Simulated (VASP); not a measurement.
Input of a VASP 6.6.1 run:

The input INCAR:

```
  PREC = Accurate
  ENCUT = 520
  EDIFF = 1E-6
  ISMEAR = 0
  SIGMA = 0.05
  LREAL = Auto
  LASPH = T
  NELM = 100
  ALGO = Normal
  ISIF = 2
  LWAVE = F
  LCHARG = F
  GGA = PS
  NBANDS = 126
  KPAR = 2
  NCORE = 2
```

The input KPOINTS:

```
regular mesh
0
Gamma
  1 1 7
```

POSCAR

```
InP
1.0
   16.9000000000      0.0000000000      0.0000000000
    0.0000000000     17.2000000000      0.0000000000
    0.0000000000      0.0000000000      6.9791115115
In P
12 12
Direct
    0.7240973788      0.5000000000      0.6717222863
    0.6120576388      0.6907081172      0.6717227982
    0.6940837917      0.6101054203      0.1717260644
    0.3879423612      0.6907081172      0.6717227982
    0.5000000000      0.7202041872      0.1717211111
    0.2759026212      0.5000000000      0.6717222863
    0.3059162083      0.6101054203      0.1717260644
    0.3879423612      0.3092918828      0.6717227982
    0.3059162083      0.3898945797      0.1717260644
    0.6120576388      0.3092918828      0.6717227982
    0.5000000000      0.2797958128      0.1717211111
    0.6940837917      0.3898945797      0.1717260644
    0.7281160193      0.6294075757      0.8282768816
    0.7633981634      0.5000000000      0.3282797265
    0.5000000000      0.7588173674      0.8282763221
    0.6317039572      0.7241472550      0.3282745328
    0.2718839807      0.6294075757      0.8282768816
    0.3682960428      0.7241472550      0.3282745328
    0.2718839807      0.3705924243      0.8282768816
    0.2366018366      0.5000000000      0.3282797265
    0.5000000000      0.2411826326      0.8282763221
    0.3682960428      0.2758527450      0.3282745328
    0.7281160193      0.3705924243      0.8282768816
    0.6317039572      0.2758527450      0.3282745328
```

Potentials or basis: VASP PAW PBE potentials, release 64 (In_d, P).

Launch:

```bash
$ cat potpaw_PBE.64/In_d/POTCAR potpaw_PBE.64/P/POTCAR > POTCAR
$ mpirun -np 4 vasp_std > vasp.out
```

Q: What does it give for the largest force?

A: 0.018 eV/Å.

Q: Estimate the band gap on the k mesh.

A: 1.43 eV.

Forces in eV/Å, atoms in the order of the input:
```
In   0.008  0.000 -0.002
In   0.000  0.006  0.007
In  -0.007  0.001 -0.002
In   0.000  0.006  0.007
In   0.000  0.017 -0.006
In  -0.008  0.000 -0.002
In   0.007  0.001 -0.002
In   0.000 -0.006  0.007
In   0.007 -0.001 -0.002
In   0.000 -0.006  0.007
In   0.000 -0.017 -0.006
In  -0.007 -0.001 -0.002
P   -0.002  0.000 -0.001
P    0.000  0.000  0.000
P    0.000 -0.001  0.002
P   -0.001 -0.001  0.000
P    0.002  0.000 -0.001
P    0.001 -0.001  0.000
P    0.002  0.000 -0.001
P    0.000  0.000  0.000
P    0.000  0.001  0.002
P    0.001  0.001  0.000
P   -0.002  0.000 -0.001
P   -0.001  0.001  0.000
```

Caveat: the PAW data sets were made with another functional, which shifts forces and pressure a little; spin-orbit coupling is left out, which moves the levels of the heavy elements.

The PBEsol single point behind this (24 atoms in its input) needed 10 min (wall time) on 4 MPI ranks of Intel Xeon Platinum 8259CL (Skylake/Cascade Lake). The host was shared with other jobs.
